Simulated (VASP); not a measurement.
ZrIr2, 6 atoms in the cell. It takes space group R-3m (No. 166, trigonal). The conventional cell has a = 5.457 Å, b = 5.457 Å, c = 12.403 Å, α = 90.00°, β = 90.00°, γ = 120.00°. Zr (site symmetry 3m) has 12 Ir at 3.01 to 3.19 Å and 4 Zr at 3.15 to 3.30 Å within 4.0 Å. Within 3.4 Å of Ir (site symmetry 2/m) lie 6 Ir at 2.60 to 2.73 Å and 6 Zr at 3.01 to 3.15 Å. Within 3.4 Å of Ir (site symmetry -3m) lie 6 Ir at 2.60 Å and 6 Zr at 3.19 Å.  This cell differs from its parent crystal: biaxial strain in the a-b plane: +4.5 %, then relaxed in part.

| Quantity | Value |
| --- | --- |
| Program | VASP 6.6.1 |
| Task | single point |
| Functional | r2SCAN |
| Potentials or basis | VASP PAW PBE potentials, release 64 (Zr_sv, Ir) |
| Cutoff | 520 eV |
| k mesh | 8 × 8 × 8 |
| Occupations | gaussian, width 0.1 eV |
| Spin | no spin polarisation |
| Dipole correction | no |
| Further INCAR settings | ALGO = Normal; EDIFF = 1e-06; NBANDS = 39 |

Potentials or basis: VASP PAW PBE potentials, release 64 (Zr_sv, Ir).

Launch:

```console
$ cat potpaw_PBE.64/Zr_sv/POTCAR potpaw_PBE.64/Ir/POTCAR > POTCAR
$ cp INCAR.step1 INCAR
$ mpirun -np 1 vasp_std > vasp.out
$ cp INCAR.step2 INCAR
$ mpirun -np 1 vasp_std > vasp.out
```

Hardware: 1 thread of Oxide Virtual Turin-like Processor, on a shared host.

Question: Estimate the wall time of this run.

Answer: It took 37 min on 1 thread of Oxide Virtual Turin-like Processor, on a shared host, peak memory 0.39 GiB. Counts: k points 65.
